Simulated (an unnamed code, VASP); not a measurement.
B6N in VASP and in the unnamed code

```xyz
7
Lattice="3.7395 0.0000 0.0000 -1.8698 3.2385 0.0000 0.0000 0.0000 5.0353" Properties=species:S:1:pos:R:3 pbc="T T T"
B     0.0000    0.0000    3.6201
B     0.0000    0.0000    1.4152
B     0.0000    2.1590    3.1513
B     0.0000    2.1590    1.8840
B     1.8698    1.0795    1.8840
B     1.8698    1.0795    3.1513
N     0.0000    0.0000    0.0000
```

Alike in both runs: task relaxation of cell and atoms; functional PBE; k mesh 5 × 5 × 3; occupations gaussian, width 0.2 eV; no spin polarisation.

```csv
,VASP,unnamed code
version,VASP 6.6.1,unnamed code
potentials or method,"VASP PAW PBE potentials, release 64 (B, N), cutoff 600 eV","scalar-relativistic, plane waves, PAW"
valence electrons in the cell,23,23
```

```tsv
	VASP	unnamed code	unnamed code less VASP
gap on the k mesh at the Fermi level, each at its own relaxed structure (eV)	none	none	-
relaxed volume (Å³/atom)	7.22	7.20	-0.018
relaxed cell length with the largest relative difference (Å)	6.469	6.463	-0.0062
```

A gap of «none» marks a metal or a gap that the smearing closes.

The k mesh is coarse, so the values compare programs but aren't converged. Noted on VASP's run: the volume moved by over 15 %.

How long it took:

|  | VASP | unnamed code |
| --- | --- | --- |
| wall time | not given | 42 s |
| run on | 1 core | 1 thread |
| processor | Intel Xeon 6975P-C (Granite Rapids) | Intel Xeon at 2.5 GHz (Skylake/Cascade Lake) |
| launch command | `mpirun -np 1 vasp_std > vasp.out` | `dft run input.yaml --threads 1 --pin off --max-ram 2560MiB --backend cpu --events-out ev --progress --plain --runs-dir out` |

Each time is that of a single run on a shared host, so it is rough. The unnamed code's time covers its whole relaxation, of 13 steps. The unnamed code was a development build. These times show the scale of the cost.
